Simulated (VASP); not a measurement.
MnO, 2 atoms in the cell. Symmetry: Fm-3m, No. 225, cubic system. Conventional cell: a = 4.443 Å, b = 4.443 Å, c = 4.443 Å, α = 90.00°, β = 90.00°, γ = 90.00°. Within 2.9 Å of Mn (site symmetry m-3m) lie 6 O at 2.22 Å. O (site symmetry m-3m) has 6 Mn at 2.22 Å within 2.9 Å. 

```yaml
Program: VASP 6.6.1
Task: single point
Functional: PBE
Potentials_or_basis: VASP PAW PBE potentials, release 64 (Mn_pv, O)
Cutoff: 600 eV
k_mesh: 8 × 8 × 8
Occupations: fermi-dirac, width 0.3 eV
Spin: collinear spin, ferromagnetic start
Starting_moments: "[4.5, 0.0] μB"
Hubbard_terms: Mn d U = 3.9 eV
Dipole_correction: no
Further_INCAR_settings: ALGO = Normal; EDIFF = 1e-06; NBANDS = 20
```

Potentials or basis: VASP PAW PBE potentials, release 64 (Mn_pv, O).

The run is started by

```console
$ cat potpaw_PBE.64/Mn_pv/POTCAR potpaw_PBE.64/O/POTCAR > POTCAR
$ mpirun -np 1 vasp_std > vasp.out
```

Hardware: 1 thread of Intel Xeon 8481C (shared host).

Q: Estimate the wall time of this run.

A: Wall time 33 s on 1 thread of Intel Xeon 8481C, with other jobs on the host, peak memory 0.18 GiB. Counts: scf iterations 16, k points 29.
